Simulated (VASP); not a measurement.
# B17HN18 (a cell with a defect) in VASP: electric field gradients with PBE

Aim: the electric field gradients of B17HN18 (a cell with a defect) with PBE.

Everything below comes from runs of VASP 6.6.1. Logs are shortened: lines on timing, memory, paths and dates and some standing lists are left out, and cuts for length are marked.

**1. The cell of the first run**

The cell holds a defect, 36 atoms: a = 7.465 Å, b = 7.465 Å, c = 6.495 Å, α = 90.00°, β = 90.00°, γ = 120.00°.

**2. Electric field gradients, PBE, collinear spin**

File INCAR:

```
SYSTEM = B17HN18
PREC     = Accurate       ! precision mode
ENCUT    = 520            ! plane-wave cutoff, eV
EDIFF    = 1E-8           ! SCF threshold, eV
ISMEAR   = -1             ! smearing method
SIGMA    = 0.01           ! smearing width, eV
LREAL    = Auto         
LASPH    = .True.         ! aspherical terms in the spheres
NELM     = 150            ! most SCF steps
ALGO     = Normal         ! electronic algorithm
ISIF     = 2              ! what is computed and relaxed
LWAVE    = .False.        ! write WAVECAR
LCHARG   = .False.        ! write CHGCAR
ISPIN    = 2              ! spin polarisation
MAGMOM   = 0.02 0.02 0.02 0.01 0.02 0.01 0.02 0.01 0.02 0.02 0.01 0.02 0.01 0.02 0.01 0.02 0.01 0.04 0.01 0.09 0.01 0.02 0.01 0.02 0.01 0.35 0.02 0.05 0 0.04 0.01 0.34 0 0.08 0.01 0 ! initial moments
LORBIT   = 11             ! projections on sites
NUPDOWN  = 3.0            ! fixed moment
GGA      = PE             ! functional
LEFG     = .True.       
NELECT   = 143.0        
NBANDS   = 99             ! bands
```

File KPOINTS:

```
Automatic mesh
0
Gamma
  1 1 1
  0.25 0.25 0.25
```

File POSCAR:

```
B17HN18
1.0
    7.4650312844      0.0000000000      0.0000000000
   -3.7325156422      6.4649067324      0.0000000000
    0.0000000000      0.0000000000      6.4954828762
B N H
17 18 1
Direct
    0.1419108429      0.1915365233      0.2514512332
    0.1907518874      0.1397756393      0.7486468815
    0.1417510746      0.5246554526      0.2492183012
    0.1946697806      0.4744127277      0.7500605741
    0.1418788028      0.8582936237      0.2500447640
    0.1915880271      0.8080545707      0.7495837119
    0.4749721049      0.1918722961      0.2512627766
    0.5233166569      0.1399246936      0.7504402928
    0.4751898327      0.5252813019      0.2496598697
    0.4754434859      0.8583836830      0.2507762325
    0.5271931284      0.8088098167      0.7499915575
    0.8086014859      0.1917421056      0.2501163298
    0.8592717153      0.1450283717      0.7488006668
    0.8084200640      0.5250022214      0.2487346446
    0.8558801767      0.4762963253      0.7503230995
    0.8085101656      0.8582171517      0.2483110571
    0.8589420818      0.8098074033      0.7502023838
    0.0812619067      0.2516729129      0.7480867221
    0.2517526090      0.0813003961      0.2524024410
    0.0810368328      0.5842226415      0.7501082670
    0.2518285244      0.4147123320      0.2502365664
    0.0812849851      0.9178551824      0.7487723780
    0.2520899517      0.7480821001      0.2499954883
    0.4078352490      0.2401274153      0.7523318771
    0.5850540913      0.0817791564      0.2511181229
    0.4118759155      0.5940831516      0.7526489686
    0.5850123469      0.4151851081      0.2501645385
    0.4149019512      0.9178238577      0.7493373490
    0.5855144429      0.7485508968      0.2493744039
    0.7472809791      0.2533695936      0.7500309790
    0.9184798674      0.0815624772      0.2497283543
    0.7536009783      0.5922216133      0.7496958617
    0.9185557053      0.4150196286      0.2490491210
    0.7505144398      0.9224348382      0.7494710692
    0.9188185426      0.7483250476      0.2474517325
    0.4927956477      0.4001503030      0.7523713828
```

Potentials or basis: VASP PAW PBE potentials, release 64 (B, N, H).

Launch:

```bash
> cat potpaw_PBE.64/B/POTCAR potpaw_PBE.64/N/POTCAR potpaw_PBE.64/H/POTCAR > POTCAR
> mpirun -np 1 vasp_std > vasp.out
```

OUTCAR:

```text
SYSTEM = B17HN18
   PREC = Accurate
   ENCUT = 520
   EDIFF = 1E-8
   ISMEAR = -1
   LREAL = Auto
   LASPH = .True.
   NELM = 150
   ISIF = 2
   ISPIN = 2
   LORBIT = 11
   NUPDOWN = 3.0
   GGA = PE
   NELECT = 143.0

 ion  position               nearest neighbor table
   1  0.142  0.192  0.251-  19 1.42  21 1.44  31 1.44
   2  0.191  0.140  0.749-  24 1.40  18 1.43  22 1.43
   3  0.142  0.525  0.249-  21 1.42  33 1.44  23 1.44
   4  0.195  0.474  0.750-  26 1.41  18 1.44  20 1.44
   5  0.142  0.858  0.250-  23 1.43  19 1.44  35 1.44
   6  0.192  0.808  0.750-  22 1.42  28 1.44  20 1.45
[... 17 lines left out ...]
  24  0.408  0.240  0.752-  36 1.04   8 1.40   2 1.40
  25  0.585  0.082  0.251-   7 1.42  10 1.44  12 1.45
  26  0.412  0.594  0.753-  11 1.39   4 1.41
  27  0.585  0.415  0.250-   9 1.42   7 1.44  14 1.44
  28  0.415  0.918  0.749-  11 1.43   8 1.44   6 1.44
  29  0.586  0.749  0.249-  10 1.42  16 1.44   9 1.44
  30  0.747  0.253  0.750-  13 1.42  15 1.44   8 1.45
  31  0.918  0.082  0.250-  12 1.42  16 1.44   1 1.44
  32  0.754  0.592  0.750-  17 1.41  15 1.41
  33  0.919  0.415  0.249-  14 1.42   3 1.44  12 1.44
  34  0.751  0.922  0.749-  17 1.43  13 1.44  11 1.44
  35  0.919  0.748  0.247-  16 1.42   5 1.44  14 1.44
  36  0.493  0.400  0.752-  24 1.04

  LATTYP: Found a hexagonal cell.
 ALAT       =     7.4650312844
 C/A-ratio  =     0.8701213202

  Lattice vectors:

 A1 = (   7.4650312844,   0.0000000000,   0.0000000000)
 A2 = (  -3.7325156422,   6.4649067324,   0.0000000000)
 A3 = (   0.0000000000,   0.0000000000,   6.4954828762)

Analysis of symmetry for initial positions (statically):
=====================================================================
 Subroutine PRICEL returns:
 Original cell was already a primitive cell.

 Routine SETGRP: Setting up the symmetry group for a
 hexagonal supercell.

 Subroutine GETGRP returns: Found  1 space group operations
 (whereof  1 operations were pure point group operations)
 out of a pool of 24 trial point group operations.

The static configuration has the point symmetry C_1 .

Analysis of symmetry for dynamics (positions and initial velocities):
=====================================================================
 Subroutine PRICEL returns:
 Original cell was already a primitive cell.

 Routine SETGRP: Setting up the symmetry group for a
 hexagonal supercell.

 Subroutine GETGRP returns: Found  1 space group operations
 (whereof  1 operations were pure point group operations)
 out of a pool of 24 trial point group operations.

The dynamic configuration has the point symmetry C_1 .

Analysis of structural, dynamic, and magnetic symmetry:
=====================================================================
 Subroutine PRICEL returns:
 Original cell was already a primitive cell.

 Routine SETGRP: Setting up the symmetry group for a
 hexagonal supercell.

 Subroutine GETGRP returns: Found  1 space group operations
 (whereof  1 operations were pure point group operations)
 out of a pool of 24 trial point group operations.

The overall configuration has the point symmetry C_1 .

 Subroutine INISYM returns: Found  1 space group operations
 (whereof  1 operations are pure point group operations),
 and found     1 'primitive' translations

----------------------------------------------------------------------------------------

                                     Primitive cell

  volume of cell :     313.4768

  direct lattice vectors                    reciprocal lattice vectors
     7.465031284  0.000000000  0.000000000     0.133957911  0.077340636  0.000000000
    -3.732515642  6.464906732  0.000000000     0.000000000  0.154681273  0.000000000
     0.000000000  0.000000000  6.495482876     0.000000000  0.000000000  0.153953142

  length of vectors
     7.465031284  7.465031284  6.495482876     0.154681273  0.154681273  0.153953142

  position of ions in fractional coordinates (direct lattice)
     0.141910843  0.191536523  0.251451233
     0.190751887  0.139775639  0.748646882
     0.141751075  0.524655453  0.249218301
     0.194669781  0.474412728  0.750060574
[... 168 lines left out ...]

  energy without entropy =     -299.03609775  energy(sigma->0) =     -299.03734732

 E-fermi :   2.2494     XC(G=0): -10.2487

 val. band max:        6.3452363078   @ k =   0.5000  -0.2500   0.2500
 cond. band min:       2.2768613905   @ k =  -0.2500   0.5000   0.2500
 fundamental gap:     -4.0683749173
 Fermi energy:         6.6607232515

 spin component 1

 k-point     1 :       0.2500    0.2500    0.2500
  band No.  band energies     occupation
      1     -15.2480      1.00000
      2     -15.0290      1.00000
      3     -14.7822      1.00000
      4     -14.6401      1.00000
      5     -14.5528      1.00000
      6     -14.3182      1.00000
[... 505 lines left out ...]
     82       8.9901      0.00000
     83       9.1818      0.00000
 Fermi energy:         2.2493980927

 spin component 2

 k-point     1 :       0.2500    0.2500    0.2500
  band No.  band energies     occupation
      1     -15.1675      1.00000
      2     -14.9336      1.00000
      3     -14.6797      1.00000
      4     -14.5886      1.00000
      5     -14.4636      1.00000
      6     -14.1124      1.00000
[... 505 lines left out ...]
     82       9.2232      0.00000
     83       9.3582      0.00000
 [bands above 83 left out]

------------------------ aborting loop because EDIFF is reached ----------------------------------------

  FORCE on cell =-STRESS in cart. coord.  units (eV):
  Direction    XX          YY          ZZ          XY          YZ          ZX
  --------------------------------------------------------------------------------------
  -------------------------------------------------------------------------------------
  Total       35.4971998     38.9030701     10.9140723     -2.1879953     -0.0247664     -0.0140833
  in kB      181.4259221    198.8332998     55.7817416    -11.1828278     -0.1265806     -0.0719795
  external PRESSURE =     145.3469878 kB  Pullay stress =       0.0000000 kB

 VOLUME and BASIS-vectors are now :
 -----------------------------------------------------------------------------
  energy-cutoff  :      520.00
  volume of cell :      313.48
      direct lattice vectors                 reciprocal lattice vectors
     7.465031284  0.000000000  0.000000000     0.133957911  0.077340636  0.000000000
    -3.732515642  6.464906732  0.000000000     0.000000000  0.154681273  0.000000000
     0.000000000  0.000000000  6.495482876     0.000000000  0.000000000  0.153953142

 POSITION                                       TOTAL-FORCE (eV/Angst)
 -----------------------------------------------------------------------------------
      0.34446      1.23827      1.63330        -0.128998      0.108035     -0.042566
      0.90225      0.90364      4.86282         0.154443     -0.048294      0.066815
     -0.90011      3.39185      1.61879        -0.148632      0.193256      0.024330
     -0.31754      3.06703      4.87201        -0.143679     -0.141767     -0.008678
     -2.14446      5.54879      1.62416        -0.156688      0.118141     -0.003776
     -1.58587      5.22400      4.86891         0.173624     -0.237422     -0.004744
[... 28 lines left out ...]
      4.06587      4.83785      1.60732         0.155845     -0.141544      0.035627
      2.18517      2.58693      4.88702        -0.087771     -0.154110      0.014735
 -----------------------------------------------------------------------------------
    total drift:                                0.006622     -0.006211     -0.000869

  FREE ENERGIE OF THE ION-ELECTRON SYSTEM (eV)
  ---------------------------------------------------
  free  energy   TOTEN  =      -299.0385968917 eV

  energy  without entropy=     -299.0360977545  energy(sigma->0) =     -299.03734732

 Electric field gradients (V/A^2)
---------------------------------------------------------------------
 ion       V_xx      V_yy      V_zz      V_xy      V_xz      V_yz
---------------------------------------------------------------------
   1     -15.935   -14.844    30.779     1.310    -0.306     0.106
   2     -16.390   -13.742    30.131    -1.339    -0.492    -0.153
   3     -16.487   -14.935    31.422     1.198    -0.152    -0.055
   4     -14.710   -16.488    31.198    -2.201    -0.138    -0.410
   5     -15.877   -14.919    30.795     0.949    -0.306    -0.508
   6     -16.261   -14.581    30.842     1.230    -0.081     0.113
[... 28 lines left out ...]
  35      -2.342    -1.825     4.167     0.164     0.418    -0.093
  36     -11.690    26.583   -14.893     0.680     0.020    -0.077
---------------------------------------------------------------------

 Electric field gradients after diagonalization (V/A^2)
 (convention: |V_zz| > |V_xx| > |V_yy|)
----------------------------------------------------------------------
 ion       V_xx      V_yy      V_zz     asymmetry (V_yy - V_xx)/ V_zz
----------------------------------------------------------------------
   1     -16.811   -13.970    30.781       0.092
   2     -16.954   -13.183    30.137       0.125
   3     -17.139   -14.284    31.423       0.091
   4     -17.976   -13.226    31.201       0.152
   5     -16.460   -14.343    30.803       0.069
   6     -16.911   -13.932    30.843       0.097
[... 28 lines left out ...]
  35      -2.417    -1.778     4.195       0.152
  36     -14.893   -11.702    26.595       0.120
----------------------------------------------------------------------

           NMR quadrupolar parameters

 Cq : quadrupolar parameter    Cq=e*Q*V_zz/h
 eta: asymmetry parameters     (V_yy - V_xx)/ V_zz
 Q  : nuclear electric quadrupole moment in mb (millibarn)
----------------------------------------------------------------------
 ion       Cq(MHz)       eta       Q (mb)
----------------------------------------------------------------------
   1       0.074       0.092       1.000
   2       0.073       0.125       1.000
   3       0.076       0.091       1.000
   4       0.075       0.152       1.000
   5       0.074       0.069       1.000
   6       0.075       0.097       1.000
[... 28 lines left out ...]
  35       0.010       0.152       1.000
  36       0.064       0.120       1.000
----------------------------------------------------------------------

 total charge

# of ion       s       p       d       tot
------------------------------------------
    1        0.756   1.471   0.000   2.227
    2        0.766   1.511   0.000   2.277
    3        0.756   1.470   0.000   2.226
    4        0.759   1.479   0.000   2.239
    5        0.756   1.472   0.000   2.228
    6        0.756   1.468   0.000   2.224
[... 28 lines left out ...]
   35        1.233   2.808   0.000   4.041
   36        0.600   0.102   0.000   0.702
--------------------------------------------------
tot         35.776  75.366   0.000 111.142

 magnetization (x)

# of ion       s       p       d       tot
------------------------------------------
    1        0.002   0.033   0.000   0.035
    2        0.003   0.034   0.000   0.037
    3        0.002   0.029   0.000   0.031
    4        0.003   0.015   0.000   0.018
    5        0.002   0.032   0.000   0.034
    6        0.001   0.023   0.000   0.024
[... 28 lines left out ...]
   35       -0.001   0.004   0.000   0.004
   36        0.000   0.004   0.000   0.004
--------------------------------------------------
tot          0.105   1.772   0.000   1.877
```

It took 39 min on 1 thread of Intel Xeon Platinum 8488C (Sapphire Rapids), shared host; peak memory 0.65 GiB.

What came out:

```
Free energy                                           : -299.0386 eV
Largest force                                         : 0.295 eV/Å
Net moment                                            : 3.00 μB per cell
Site moments                                          : B +0.04, +0.03, +0.02, +0.00 (each value once); N +0.05, -0.00, +0.08, +0.00, +0.03, +0.04, +0.01, +0.47, +0.02, +0.46, +0.10 (each value once); H +0.00 μB
Largest electric field gradient by atom               : B +30.8, +30.1, +31.4, +31.2, +31.6, +32.0, +32.3, +32.4, +30.6, +29.8, +30.2, +30.0 (each value once); N +8.5, +3.0, -5.7, +2.9, +4.8, +4.3, +4.6, +37.5, +4.2, -3.2, +3.1, +15.7, +5.4, +39.3, +17.7 (each value once); H +26.6 V/Å²
Valence electrons inside the program's atomic spheres : B 2.23, 2.28, 2.24, 2.22, 2.27, 2.25 (each value once); N 4.04, 4.01, 4.05, 4.08, 3.88, 4.03, 3.86 (each value once); H 0.70
```

Forces in eV/Å, atoms in the order of the input:
```
B   -0.129  0.108 -0.043
B    0.154 -0.048  0.067
B   -0.149  0.193  0.024
B   -0.144 -0.142 -0.009
B   -0.157  0.118 -0.004
B    0.174 -0.237 -0.005
B   -0.246  0.055  0.007
B   -0.017 -0.160  0.009
B   -0.240  0.106  0.004
B   -0.284  0.051 -0.024
B    0.110  0.030 -0.015
B   -0.164  0.090 -0.004
B    0.230 -0.185 -0.009
B   -0.168  0.156 -0.004
B    0.235 -0.092 -0.058
B   -0.132  0.082  0.034
B   -0.076 -0.102 -0.118
N   -0.067  0.229  0.009
N    0.215 -0.085 -0.032
N   -0.182  0.127  0.025
N    0.205 -0.077  0.009
N   -0.054 -0.010  0.019
N    0.256 -0.126  0.000
N    0.072  0.085 -0.065
N    0.182 -0.063 -0.013
N    0.083  0.095  0.016
N    0.193 -0.091  0.000
N   -0.098  0.074  0.000
N    0.176 -0.140  0.004
N   -0.249  0.158 -0.005
N    0.150 -0.089  0.007
N    0.083  0.251  0.100
N    0.124 -0.116  0.009
N   -0.156  0.052  0.013
N    0.156 -0.142  0.036
H   -0.088 -0.154  0.015
```

Electric field gradients, principal values (V/Å²):
```csv
atom,least,middle,greatest (by size)
1 B,-13.970,-16.811,30.781
2 B,-13.183,-16.954,30.137
3 B,-14.284,-17.139,31.423
4 B,-13.226,-17.976,31.201
5 B,-14.343,-16.460,30.803
6 B,-13.932,-16.911,30.843
7 B,-14.710,-16.885,31.595
8 B,-12.485,-19.516,32.001
9 B,-14.825,-17.427,32.252
10 B,-14.202,-17.176,31.378
11 B,-13.537,-18.826,32.363
12 B,-13.903,-16.654,30.557
13 B,-13.861,-15.918,29.779
14 B,-14.427,-16.927,31.354
15 B,-12.233,-18.009,30.242
16 B,-13.973,-16.601,30.574
17 B,-12.894,-17.140,30.033
18 N,-4.047,-4.465,8.512
19 N,-1.162,-1.870,3.032
20 N,2.172,3.529,-5.702
21 N,-1.057,-1.852,2.908
22 N,-0.923,-3.848,4.771
23 N,-1.651,-2.610,4.260
24 N,-0.969,-3.616,4.584
25 N,-1.780,-2.502,4.282
26 N,-12.584,-24.866,37.450
27 N,-1.533,-2.698,4.230
28 N,0.714,2.498,-3.212
29 N,-1.252,-1.807,3.059
30 N,-7.258,-8.397,15.656
31 N,-2.558,-2.850,5.408
32 N,-10.226,-29.103,39.329
33 N,-1.227,-1.799,3.026
34 N,-6.379,-11.351,17.730
35 N,-1.778,-2.417,4.195
36 H,-11.702,-14.893,26.595
```

Caveat: the k points lie up to 0.49 Å⁻¹ apart; the cell carries a net charge on a neutralising background, which shifts energy and pressure; the cell is charged against a uniform background, so pressure and absolute levels hang on convention; the moment is held away from its start; without QUAD_EFG the Cq values of the log hold for a quadrupole moment of 1 mb, not for the nuclei; the total moment is fixed, so each spin has its own Fermi level and the state may be an excited one.
